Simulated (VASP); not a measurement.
KAuF3:

```
K Au F
1.0
     4.25000    0.00000    0.00000
     0.00000    4.25000    0.00000
     0.00000    0.00000    4.25000
K Au F
1 1 3
Direct
  0.00000 0.00000 0.00000
  0.50000 0.50000 0.50000
  0.50000 0.50000 0.00000
  0.00000 0.50000 0.50000
  0.50000 0.00000 0.50000
```

| Property | Result |
| --- | --- |
| Program | VASP 6.6.1 |
| Task | relaxation of cell and atoms |
| Functional | LDA |
| Potentials or basis | VASP PAW LDA potentials, release 64 (K_sv, Au, F) |
| Cutoff | 600 eV |
| k mesh | 4 × 4 × 4 |
| Occupations | fermi-dirac, width 0.05 eV |
| Spin | no spin polarisation |

At the start: pressure 5.3 GPa; volume 15.35 Å³/atom.

Question: Where does the relaxation end?

Answer: Over 3 steps the energy falls by 13.7 meV/atom and the volume is 16.24 Å³/atom (+5.7 %); space group Pm-3m (No. 221, to 0.1 Å) before and after.

Step by step:
| step | energy change (eV) | largest force (eV/Å) | pressure (GPa) | volume (Å³) |
| --- | --- | --- | --- | --- |
| 1 | 0.0000 | 0.0000 | 5.26 | 76.77 |
| 2 | -0.0633 | 0.0000 | -1.25 | 82.50 |
| 3 | -0.0685 | 0.0000 | 0.02 | 81.18 |

Final structure:
```
CELL_PARAMETERS angstrom
4.32988 0.00000 0.00000
0.00000 4.32988 0.00000
0.00000 0.00000 4.32988
ATOMIC_POSITIONS crystal
K 0.00000 0.00000 0.00000
Au 0.50000 0.50000 0.50000
F 0.50000 0.50000 0.00000
F 0.00000 0.50000 0.50000
F 0.50000 0.00000 0.50000
```

Caveat: the k points lie up to 0.36 Å⁻¹ apart in the final cell, too coarse for converged energies and pressures of a metal; an odd number of electrons without spin polarisation forces a metal; a magnetic or distorted state may lie lower.

The LDA cell relaxation behind this (5 atoms in its input) took 62 s of wall time on one MPI rank of AMD EPYC (Zen 3). Command: `mpirun -np 1 vasp_std > vasp.out`. The host was shared, so the time is rough.
